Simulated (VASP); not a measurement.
Input of a VASP 6.6.1 run:

INCAR

```
SYSTEM = Au
PREC = Accurate
ENCUT = 520
EDIFF = 1E-6
ISMEAR = 0
SIGMA = 0.1
LREAL = .False.
LASPH = .True.
NELM = 80
ALGO = Fast
ISIF = 2
LWAVE = .False.
LCHARG = .True.
GGA = PE
LVHAR = .True.
NBANDS = 42
KPAR = 4
```

Contents of KPOINTS:

```
regular mesh
0
Gamma
  30 30 8
  0 0 0
```

POSCAR

```
Au
1.0
    2.9362668060      0.0000000000      0.0000000000
   -1.4681334030      2.5428816463      0.0000000000
    0.0000000000      0.0000000000     14.4441082055
Au
6
Direct
    0.0000000000      0.0000000000      0.0000000000
    0.3333333333      0.6666666667      0.1669095191
    0.6666666667      0.3333333333      0.3330904809
    0.0000000000      0.0000000000      0.5000000000
    0.6666666667      0.3333333333      0.6669095191
    0.3333333333      0.6666666667      0.8330904809
```

Potentials or basis: VASP PAW PBE potentials, release 64 (Au).

Run with:

```console
$ cat potpaw_PBE.64/Au/POTCAR > POTCAR
$ mpirun -np 4 vasp_std > vasp.out
```

Q: Estimate the band gap on the k mesh.

A: Zero (bands 33 and 34 overlap by 5.12 eV).

Q: What does it give for the largest force?

A: 0.005 eV/Å.

Stress tensor (GPa, compression positive):
```
-0.37  0.00  0.00
 0.00 -0.37  0.00
 0.00  0.00  0.03
```

Caveat: spin-orbit coupling is left out, which moves the levels of the heavy elements.

Run time: the PBE single point behind this (6 atoms in its input) took 13 min (wall time) on 4 MPI ranks of virtual AMD Turin. The host was shared with other jobs, which can slow a run.
